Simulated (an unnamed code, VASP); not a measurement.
**KFeAs2 in VASP and in the unnamed code**

INCAR

```
SYSTEM = KFeAs2
  PREC = Accurate
  ENCUT = 520
  EDIFF = 1E-6
  ISMEAR = -1
  SIGMA = 0.05
  LREAL = .FALSE.
  LASPH = .TRUE.
  NELM = 150
  ALGO = Normal
  ISIF = 2
  LWAVE = .FALSE.
  LCHARG = .FALSE.
  ISPIN = 2
  MAGMOM = 0 0 0.8 0
  LORBIT = 11
  NUPDOWN = 0.8
  LMAXMIX = 4
  GGA = PE
  NBANDS = 26
```

Contents of KPOINTS:

```
Automatic mesh
0
G
  8 8 8
  0 0 0
```

Contents of POSCAR:

```
KFeAs2
1.0
   -1.9803680000      1.9803680000      6.3830190000
    1.9803680000     -1.9803680000      6.3830190000
    1.9803680000      1.9803680000     -6.3830190000
As Fe K
2 1 1
Direct
    0.3307380000      0.3307380000      0.0000000000
    0.6692620000      0.6692620000      0.0000000000
    0.2500000000      0.7500000000      0.5000000000
    0.0000000000      0.0000000000      0.0000000000
```

Contents of input.yaml:

```yaml
crystal:
  lattice:
    - [-1.980368, 1.980368, 6.383019]
    - [1.980368, -1.980368, 6.383019]
    - [1.980368, 1.980368, -6.383019]
  atoms:
    - { symbol: As, position: [0.330738, 0.330738, 0.0] }
    - { symbol: As, position: [0.669262, 0.669262, 0.0] }
    - { symbol: Fe, position: [0.25, 0.75, 0.5], spin: 0.8 }
    - { symbol: K, position: [0.0, 0.0, 0.0] }
hamiltonian:
  xc: pbe
  pseudopotentials: { kind: paw }
magnetization:
  spin_polarized: true
  initial_magnetization: 0.8
  spin_locking: { lock_magnetization: hard }
kpoints:
  mp_grid: { grid: [8, 8, 8] }
scf:
  occupations: { method: fermi_dirac, width: 0.05 }
  lower_state_search: "off"
output:
  forces: true
  stress: true
  eigenvalues: true
```

Alike in both runs: task single point; functional PBE; k mesh 8 × 8 × 8; occupations fermi-dirac, width 0.05 eV; collinear spin; fixed moment 0.8 μB.

|  | VASP | unnamed code |
| --- | --- | --- |
| version | VASP 6.6.1 | unnamed code |
| potentials or method | VASP PAW PBE potentials, release 64 (As, Fe, K_sv) | unnamed-code PAW |
| plane-wave cutoff (eV) | 520 | 420 |
| valence electrons in the cell | 27 | 55 |

The unnamed code gave:

* pressure (GPa): 0.3
* traceless stress, the component that is largest in VASP (GPa): -0.13
* rms of the force components (eV/Å): 0.044
* net moment per atom (μB): 0.20
* size of the moment on the site where the two differ most (μB): 0.77

Question: What did VASP give for the same quantities?

Answer: Pressure (GPa): 0.4; traceless stress, the component that is largest in VASP (GPa): -0.16; rms of the force components (eV/Å): 0.043; net moment per atom (μB): 0.20; size of the moment on the site where the two differ most (μB): 0.82.

Site moments also hang on the region over which each program counts them. Atom by atom the forces differ by 0.001 eV/Å (rms over components). VASP's potentials hold 27 valence electrons a cell and the unnamed code's 55, so a difference there can come from the potentials and not from the codes.

Run times:

|  | VASP | unnamed code |
| --- | --- | --- |
| wall time | not given | 33 s |
| run on | 1 core | 2 threads |
| processor | Intel Xeon Platinum 8559C (Emerald Rapids) | Arm Neoverse V2 |
| launch command | `mpirun -np 1 vasp_std > vasp.out` | `dft run input.yaml --threads 2 --pin off --max-ram 5632MiB --backend cpu --events-out ev --progress --plain --runs-dir out` |

Each run was timed once on a host shared with other jobs, which can slow it. A run may also have computed things that aren't shown. The unnamed code was a development build.
